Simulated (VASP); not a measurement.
Here is a VASP 6.6.1 calculation.

Contents of INCAR:

```
PREC     = Accurate       # precision mode
ENCUT    = 600            # plane-wave cutoff, eV
EDIFF    = 1E-6           # SCF threshold, eV
ISMEAR   = 0              # smearing method
SIGMA    = 0.01           # smearing width, eV
LREAL    = F              # projectors in reciprocal space
LASPH    = T              # aspherical terms in the spheres
NELM     = 120            # most SCF steps
ALGO     = Normal         # electronic algorithm
ISIF     = 2              # what is computed and relaxed
LWAVE    = F              # write WAVECAR
LCHARG   = T              # write CHGCAR
GGA      = PE             # functional
LELF     = T              # ELF
LVHAR    = T            
NBANDS   = 36             # bands
GGA_COMPAT= F
```

The input KPOINTS:

```
Automatic mesh
0
Gamma
  12 12 4
```

Contents of POSCAR:

```
Zn3S2O
1.0
    3.6707421053      0.0000000000      0.0000000000
   -1.8353710527      3.1789559140      0.0000000000
    0.0000000000      0.0000000000      8.9589793779
Zn S O
3 2 1
Direct
    0.0000000000      0.0000000000      0.0258847295
    0.6666666667      0.3333333333      0.3046949367
    0.3333333333      0.6666666667      0.6654380123
    0.3333333333      0.6666666667      0.4052454870
    0.0000000000      0.0000000000      0.7653195373
    0.6666666667      0.3333333333      0.0834172975
```

Potentials or basis: VASP PAW PBE potentials, release 64 (Zn, S, O).

Launch:

```bash
$ cat potpaw_PBE.64/Zn/POTCAR potpaw_PBE.64/S/POTCAR potpaw_PBE.64/O/POTCAR > POTCAR
$ mpirun -np 1 vasp_std > vasp.out
```

**Question.** Predict the pressure.

**Answer.** 0.2 GPa.

**Question.** Predict the largest force.

**Answer.** 0.050 eV/Å.

**Question.** Estimate the band gap on the k mesh.

**Answer.** 0.40 eV.

Forces in eV/Å, atoms in the order of the input:
```
Zn   0.000  0.000 -0.009
Zn   0.000  0.000  0.050
Zn   0.000  0.000  0.003
S    0.000  0.000  0.002
S    0.000  0.000  0.000
O    0.000  0.000 -0.046
```

Caveat: semilocal functionals underestimate gaps, and a narrow one can read as zero. A k mesh can miss the band edges.

Time and hardware: the PBE single point behind this (6 atoms in its input) took 7.6 min on one MPI rank of virtual AMD Turin. The host was shared, so the time is rough.
